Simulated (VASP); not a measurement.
# Pt (Fm-3m) in VASP: relaxation of cell and atoms with PBE+D3(BJ)

Aim: the relaxation of cell and atoms of Pt with PBE+D3(BJ).

Program: VASP 6.6.1. These are calculated values, not measurements. Logs are shortened: lines on timing, memory, paths and dates and some standing lists are left out, and cuts for length are marked.

### 1 The cell of the first run

Symmetry: Fm-3m, No. 225, cubic system. The conventional cell has a = 3.496 Å, b = 3.496 Å, c = 3.496 Å, α = 90.00°, β = 90.00°, γ = 90.00°. Pt (site symmetry m-3m) has 12 Pt at 2.47 Å within 3.3 Å.

### 2 Relaxation of cell and atoms, PBE+D3(BJ), target pressure 241 GPa, at which the enthalpy is minimised

The input, INCAR:

```
SYSTEM = Pt
ALGO = Normal
EDIFF = 1E-7
EDIFFG = -0.002
ENCUT = 500
GGA = PE
GGA_COMPAT = .False.
IBRION = 2
ISIF = 3
ISMEAR = 0
IVDW = 12
LASPH = .True.
LCHARG = .False.
LREAL = .False.
LWAVE = .False.
NELM = 120
NELMIN = 4
NSW = 100
PREC = Accurate
PSTRESS = 2410.0
SIGMA = 0.1
```

The input, KPOINTS:

```
k-points
0
Gamma
  20 20 20
  0 0 0
```

The input, POSCAR:

```
Pt
1.0
    0.0000000000      1.7480218432      1.7480218432
    1.7480218432      0.0000000000      1.7480218432
    1.7480218432      1.7480218432      0.0000000000
Pt
1
Direct
    0.0000000000      0.0000000000      0.0000000000
```

Potentials or basis: VASP PAW PBE potentials, release 64 (Pt).

Launch:

```console
cat potpaw_PBE.64/Pt/POTCAR > POTCAR
mpirun -np 1 vasp_std > vasp.out
```

OUTCAR:

```text
SYSTEM = Pt
   EDIFF = 1E-7
   EDIFFG = -0.002
   ENCUT = 500
   GGA = PE
   IBRION = 2
   ISIF = 3
   ISMEAR = 0
   IVDW = 12
   LASPH = .True.
   LREAL = .False.
   NELM = 120
   NELMIN = 4
   NSW = 100
   PREC = Accurate
   PSTRESS = 2410.0
 IVDW          = 12

 ion  position               nearest neighbor table
   1  0.000  0.000  0.000-

  LATTYP: Found a face centered cubic cell.
 ALAT       =     3.4960436864

  Lattice vectors:

 A1 = (   0.0000000000,   1.7480218432,   1.7480218432)
 A2 = (   1.7480218432,   0.0000000000,   1.7480218432)
 A3 = (   1.7480218432,   1.7480218432,   0.0000000000)

Analysis of symmetry for initial positions (statically):
=====================================================================
 Subroutine PRICEL returns:
 Original cell was already a primitive cell.

 Routine SETGRP: Setting up the symmetry group for a
 face centered cubic supercell.

 Subroutine GETGRP returns: Found 48 space group operations
 (whereof 48 operations were pure point group operations)
 out of a pool of 48 trial point group operations.

The static configuration has the point symmetry O_h .

Analysis of symmetry for dynamics (positions and initial velocities):
=====================================================================
 Subroutine PRICEL returns:
 Original cell was already a primitive cell.

 Routine SETGRP: Setting up the symmetry group for a
 face centered cubic supercell.

 Subroutine GETGRP returns: Found 48 space group operations
 (whereof 48 operations were pure point group operations)
 out of a pool of 48 trial point group operations.

The dynamic configuration has the point symmetry O_h .

 Subroutine INISYM returns: Found 48 space group operations
 (whereof 48 operations are pure point group operations),
 and found     1 'primitive' translations

----------------------------------------------------------------------------------------

                                     Primitive cell

  volume of cell :      10.6824

  direct lattice vectors                    reciprocal lattice vectors
     0.000000000  1.748021843  1.748021843    -0.286037616  0.286037616  0.286037616
     1.748021843  0.000000000  1.748021843     0.286037616 -0.286037616  0.286037616
     1.748021843  1.748021843  0.000000000     0.286037616  0.286037616 -0.286037616

  length of vectors
     2.472076198  2.472076198  2.472076198     0.495431683  0.495431683  0.495431683

  position of ions in fractional coordinates (direct lattice)
     0.000000000  0.000000000  0.000000000

  ion indices of the primitive-cell ions
   primitive index   ion index
                 1           1

----------------------------------------------------------------------------------------

 KPOINTS: k-points

Automatic generation of k-mesh.
 Grid dimensions read from file:
 generate k-points for:   20   20   20

 Generating k-lattice:

  Cartesian coordinates                     Fractional coordinates (reciprocal lattice)
    -0.014301881  0.014301881  0.014301881     0.050000000  0.000000000  0.000000000
     0.014301881 -0.014301881  0.014301881     0.000000000  0.050000000  0.000000000
     0.014301881  0.014301881 -0.014301881     0.000000000  0.000000000  0.050000000

  Length of vectors
     0.024771584  0.024771584  0.024771584

  Shift w.r.t. Gamma in fractional coordinates (k-lattice)
     0.000000000  0.000000000  0.000000000

 Subroutine IBZKPT returns following result:
 ===========================================

 Found    256 irreducible k-points:

 Following reciprocal coordinates:
            Coordinates               Weight
  0.000000  0.000000  0.000000      1.000000
  0.050000  0.000000  0.000000      8.000000
  0.100000  0.000000  0.000000      8.000000
  0.150000  0.000000  0.000000      8.000000
  0.200000  0.000000  0.000000      8.000000
  0.250000  0.000000  0.000000      8.000000
[... 16 lines left out ...]
 -0.400000  0.050000  0.000000     24.000000
 -0.350000  0.050000  0.000000     24.000000
 [... further k-points ...]
   k-points           NKPTS =    256   k-points in BZ     NKDIM =    256   number of bands    NBANDS=      9
   number of dos      NEDOS =    301   number of ions     NIONS =      1
   total plane-waves  NPLWV =   5832
   dimension x,y,z NGX =    18 NGY =   18 NGZ =   18
   dimension x,y,z NGXF=    36 NGYF=   36 NGZF=   36
   ions per type =               1
   NGX,Y,Z   is equivalent  to a cutoff of  12.10, 12.10, 12.10 a.u.
   NGXF,Y,Z  is equivalent  to a cutoff of  24.21, 24.21, 24.21 a.u.
 SYSTEM =  Pt
   PREC   = accura    normal or accurate (medium, high low for compatibility)
   ISTART =      0    job   : 0-new  1-cont  2-samecut
   ICHARG =      2    charge: 1-file 2-atom 10-const
   ISPIN  =      1    spin polarized calculation?
   LNONCOLLINEAR =      F non collinear calculations
   LSORBIT =      F    spin-orbit coupling
   LASPH  =      T    aspherical Exc in radial PAW
   ENCUT  =  500.0 eV  36.75 Ry    6.06 a.u.   4.51  4.51  4.51*2*pi/ulx,y,z
   NELM   =    120;   NELMIN=  4; NELMDL= -5     # of ELM steps
   EDIFF  = 0.1E-06   stopping-criterion for ELM
   LREAL  =      F    real-space projection
   EDIFFG = -.2E-02   stopping-criterion for IOM
   NSW    =    100    number of steps for IOM
   IBRION =      2    ionic relax: 0-MD 1-quasi-New 2-CG
   NFREE  =      1    steps in history (QN), initial steepest desc. (CG)
   ISIF   =      3    stress and relaxation
   ISYM   =      2    0-nonsym 1-usesym 2-fastsym
   POTIM  = 0.5000    time-step for ionic-motion
   TEBEG  =    0.0;   TEEND  =   0.0 temperature during run
   PSTRESS= 2410.0 pullay stress
   NELECT =      10.0000    total number of electrons
   NUPDOWN=      -1.0000    fix difference up-down
   EMIN   =  10.00;   EMAX   =-10.00  energy-range for DOS
   EFERMI =   0.00;   METHOD = LEGACY
   ISMEAR =     0;   SIGMA  =   0.10  broadening in eV -4-tet -1-fermi 0-gaus
   EFERMI_NEDOS =   21; number of points for ismear=-14 and -15
   IALGO  =     38    algorithm
   IMIX   =      4    mixing-type and parameters
     AMIX     =   0.40;   BMIX     =  1.00
     AMIX_MAG =   1.60;   BMIX_MAG =  1.00
  volume/ion in A,a.u.               =      10.68        72.09
  Fermi-wavevector in a.u.,A,eV,Ry     =   1.601467  3.026334 34.894812  2.564696
  Thomas-Fermi vector in A             =   2.698441
   LORBIT       =      0    0 simple, 1 ext, 2 COOP (PROOUT), +10 PAW based schemes
   GGA     = PE    functional components
   LHFCALC =     F    Hartree Fock is set to
   AEXX    =    0.0000 exact exchange contribution
   IVDW    =    12    specifies the selected vdW correction
   LEPSILON=     F    determine dielectric tensor
   LRPA    =     F    only Hartree local field effects (RPA)
 conjugate gradient relaxation of ions
 non-spin polarized calculation
 Gauss-broadening in eV      SIGMA  =   0.10
  energy-cutoff  :      500.00
  volume of cell :       10.68
 maximum number of plane-waves:       290
 NGX is ok and might be reduce to    18

--------------------------------------- Ionic step        1  -------------------------------------------

 number of electron      10.0000000 magnetization

 Free energy of the ion-electron system (eV)
  ---------------------------------------------------
  ext. energy  EPLUGINS =         0.00000000
  ---------------------------------------------------
  free energy    TOTEN  =        -3.39548949 eV

  energy without entropy =       -3.39090836  energy(sigma->0) =       -3.39319893

------------------------ aborting loop because EDIFF is reached ----------------------------------------

 Edisp (eV)   -1.11370

 E8    (eV) :    -0.5130

  FORCE on cell =-STRESS in cart. coord.  units (eV):
  Direction    XX          YY          ZZ          XY          YZ          ZX
  --------------------------------------------------------------------------------------
  -------------------------------------------------------------------------------------
  Total      16.14997    16.14997    16.14997     0.00000     0.00000     0.00000
  in kB    2422.20952  2422.20952  2422.20952     0.00000     0.00000     0.00000
  external pressure =       12.21 kB  Pullay stress =     2410.00 kB
[... 63 lines left out ...]
  enthalpy is  TOTEN    =        11.5644443527 eV   P V=       16.2586231132

--------------------------------------- Ionic step        3  -------------------------------------------

 number of electron      10.0000000 magnetization

 Free energy of the ion-electron system (eV)
  ---------------------------------------------------
  ext. energy  EPLUGINS =         0.00000000
  ---------------------------------------------------
  free energy    TOTEN  =        -3.41144051 eV

  energy without entropy =       -3.40685223  energy(sigma->0) =       -3.40914637

 E-fermi :  19.3256     XC(G=0): -15.6290

 val. band max:       19.3165396200   @ k =  -0.4500   0.2500   0.0000
 cond. band min:      19.3278958728   @ k =   0.4500   0.4500   0.0000
 fundamental gap:      0.0113562528
 Fermi energy:        19.3256344643

 k-point     1 :       0.0000    0.0000    0.0000
  band No.  band energies     occupation
      1       4.6114      2.00000
      2      12.7211      2.00000
      3      12.7211      2.00000
      4      12.7211      2.00000
      5      16.4792      2.00000
      6      16.4792      2.00000
      7      32.0284      0.00000
      8      39.1188      0.00000
      9      39.1188      0.00000
[... 265 lines left out ...]
 k-point    24 :      -0.3500    0.0500    0.0000
  band No.  band energies     occupation
      1       7.7504      2.00000
      2      12.7676      2.00000
      3      12.9131      2.00000
      4      14.4413      2.00000
      5      17.8590      2.00000
      6      19.0359      1.99996
      7      30.5951      0.00000
      8      34.4771      0.00000
      9      41.8465      0.00000

 [... further k-points ...]

------------------------ aborting loop because EDIFF is reached ----------------------------------------

 Edisp (eV)   -1.11265

 E8    (eV) :    -0.5126

  FORCE on cell =-STRESS in cart. coord.  units (eV):
  Direction    XX          YY          ZZ          XY          YZ          ZX
  --------------------------------------------------------------------------------------
  -------------------------------------------------------------------------------------
  Total      16.08475    16.08475    16.08475     0.00000     0.00000     0.00000
  in kB    2410.19908  2410.19908  2410.19908     0.00000     0.00000     0.00000
  external pressure =        0.20 kB  Pullay stress =     2410.00 kB
[... 16 lines left out ...]
  FREE ENERGIE OF THE ION-ELECTRON SYSTEM (eV)
  ---------------------------------------------------
  free  energy   TOTEN  =        -4.5240896479 eV

  energy  without entropy=       -4.5195013684  energy(sigma->0) =       -4.52179551

  enthalpy is  TOTEN    =        11.5593330956 eV   P V=       16.0834227435

 reached required accuracy - stopping structural energy minimisation
```

It took 39 s on 1 thread of Intel Xeon 8481C, shared host; peak memory 0.16 GiB.

What came out:

```
Free energy                                                : -4.5241 eV
Relaxed volume                                             : 10.69 Å³/atom
Relaxed cell                                               : a = 2.473 Å, b = 2.473 Å, c = 2.473 Å, α = 60.00°, β = 60.00°, γ = 60.00°
Space group after relaxing (to 0.1 Å)                      : Fm-3m (No. 225)
Energy change on relaxing (the run minimises the enthalpy) : -14.9 meV/atom
Ionic steps                                                : 3
Pressure after relaxing                                    : 241.0 GPa
Band gap on the k mesh                                     : zero (bands 5 and 6 overlap by 4.10 eV)
Dispersion energy per atom                                 : -1.113 eV
```

The path:
| step | energy change (eV) | largest force (eV/Å) | pressure (GPa) | volume (Å³) |
| --- | --- | --- | --- | --- |
| 1 | 0.0000 | 0.0000 | 242.22 | 10.68 |
| 2 | -0.1850 | 0.0000 | 227.13 | 10.81 |
| 3 | -0.0149 | 0.0000 | 241.02 | 10.69 |

Final structure:
```cif
data_structure
_symmetry_space_group_name_H-M 'P 1'
_symmetry_Int_Tables_number 1
_cell_length_a 2.4728
_cell_length_b 2.4728
_cell_length_c 2.4728
_cell_angle_alpha 60.000
_cell_angle_beta 60.000
_cell_angle_gamma 60.000
_cell_volume 10.69
loop_
_atom_site_label
_atom_site_type_symbol
_atom_site_fract_x
_atom_site_fract_y
_atom_site_fract_z
_atom_site_occupancy
Pt1 Pt 0.00000 0.00000 0.00000 1
```

Caveat: the cell is relaxed towards a set pressure, so the run minimises the enthalpy, not the energy; the dispersion term is far too large for a dense solid, which distorts pressure and volume; spin-orbit coupling is left out, which moves the levels of the heavy elements.
